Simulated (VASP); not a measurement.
Here is a VASP 6.6.1 calculation.

Contents of POSCAR:

```
C
1.0
    0.0000000000      1.7857700261      1.7857700261
    1.7857700261      0.0000000000      1.7857700261
    1.7857700261      1.7857700261      0.0000000000
C
2
Direct
    0.0000000000      0.0000000000      0.0000000000
    0.2500000000      0.2500000000      0.2500000000
```

The input INCAR.step1:

```
PREC = Accurate ; ENCUT = 1060
EDIFF = 1E-5 ; ISMEAR = -1
SIGMA = 0.01 ; LREAL = False
LASPH = True ; NELM = 120
ALGO = Normal ; ISIF = 2
LWAVE = True ; LCHARG = False
NBANDS = 11 ; GGA = PE
GGA_COMPAT = False
```

The input INCAR.step2:

```
PREC = Accurate ; ENCUT = 1060
EDIFF = 1E-6 ; ISMEAR = -1
SIGMA = 0.01 ; LREAL = False
LASPH = True ; NELM = 120
ALGO = Normal ; ISIF = 2
LWAVE = False ; LCHARG = False
METAGGA = R2SCAN ; LHFCALC = True
AEXX = 0.1 ; LMIXTAU = True
PRECFOCK = Normal ; NBANDS = 11
ISTART = 1 ; GGA_COMPAT = False
```

Contents of KPOINTS:

```
Automatic mesh
0
Gamma
  9 9 9
```

Potentials or basis: VASP PAW PBE potentials, release 64 (C_h).

Command:

```bash
$ cat potpaw_PBE.64/C_h/POTCAR > POTCAR
$ cp INCAR.step1 INCAR
$ mpirun -np 1 vasp_std > vasp.out
$ cp INCAR.step2 INCAR
$ mpirun -np 1 vasp_std > vasp.out
```

(1) Estimate the band gap on the k mesh.

(2) Predict the pressure.

Answers

(1) 5.08 eV (least direct gap 6.64 eV).

(2) -7.9 GPa.

Caveat: the cell stands under tension; the PAW data sets were made with another functional, which shifts forces and pressure a little; an odd mesh through Γ misses points on the zone boundary, where band edges can lie.

Time and hardware: the r2SCANh single point behind this (2 atoms in its input) took 52 min (wall time) on one MPI rank of Intel Xeon Platinum 8259CL (Skylake/Cascade Lake). The host was shared with other jobs.
